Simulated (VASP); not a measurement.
Set up this calculation in VASP 6.6.1, as the native input.

```yaml
Task: single point
Functional: PBEsol
Dispersion: D3(BJ)
Potentials_or_basis: VASP PAW PBE potentials, release 64 (Se, W_sv, S, Ti_sv)
Cutoff: 400 eV
k_mesh: 12 × 12 × 1
Occupations: gaussian, width 0.04 eV
Spin: no spin polarisation
Dipole_correction: yes
Further_INCAR_settings: ALGO = Normal; EDIFF = 1e-06; NBANDS = 34; NELMDL = -8
```

The structure of TiWSe2S2 (an interface model) lies in POSCAR:

```
TiWSe2S2
1.0
    3.3202860075      0.0000000000      0.0000000000
   -1.6601430038      2.8754520303      0.0000000000
    0.0000000000      0.0000000000     24.4200000000
Se W S Ti
2 1 2 1
Direct
    0.6666666667      0.3333333333      0.3210921963
    0.6666666667      0.3333333333      0.4558916107
    0.3333333333      0.6666666667      0.3887193568
    0.0000000000      0.0000000000      0.5630648185
    0.6666666667      0.3333333333      0.6803284717
    0.3333333333      0.6666666667      0.6216160767
```

The input as run:

INCAR

```
SYSTEM = TiWSe2S2
PREC     = Accurate       ! precision mode
ENCUT    = 400            ! plane-wave cutoff, eV
EDIFF    = 1E-6           ! SCF threshold, eV
ISMEAR   = 0              ! smearing method
SIGMA    = 0.04           ! smearing width, eV
LREAL    = .False.        ! projectors in reciprocal space
LASPH    = .True.         ! aspherical terms in the spheres
NELM     = 120            ! most SCF steps
ALGO     = Normal         ! electronic algorithm
ISIF     = 2              ! what is computed and relaxed
LWAVE    = .False.        ! write WAVECAR
LCHARG   = .False.        ! write CHGCAR
LDIPOL   = .True.       
IDIPOL   = 3            
DIPOL    = 0.5 0.5 0.505
GGA      = PS             ! functional
IVDW     = 12             ! dispersion correction
NBANDS   = 34             ! bands
GGA_COMPAT= .False.      
NELMDL   = -8
```

KPOINTS

```
regular mesh
0
Gamma
  12 12 1
  0 0 0
```

Potentials or basis: VASP PAW PBE potentials, release 64 (Se, W_sv, S, Ti_sv).

Run with:

```sh
$ cat potpaw_PBE.64/Se/POTCAR potpaw_PBE.64/W_sv/POTCAR potpaw_PBE.64/S/POTCAR potpaw_PBE.64/Ti_sv/POTCAR > POTCAR
$ mpirun -np 1 vasp_std > vasp.out
```

It gave:

```yaml
Largest_force: 0.064 eV/Å
Band_gap_on_the_k_mesh: zero (bands 25 and 26 overlap by 0.17 eV)
Dispersion_energy_per_atom: -0.329 eV
```

Caveat: the PAW data sets were made with another functional, which shifts forces and pressure a little; spin-orbit coupling is left out, which moves the levels of the heavy elements.

It took 3.5 min on 1 thread of Intel(R) Xeon(R) Processor (Emerald Rapids), with other jobs on the host, peak memory 0.36 GiB.
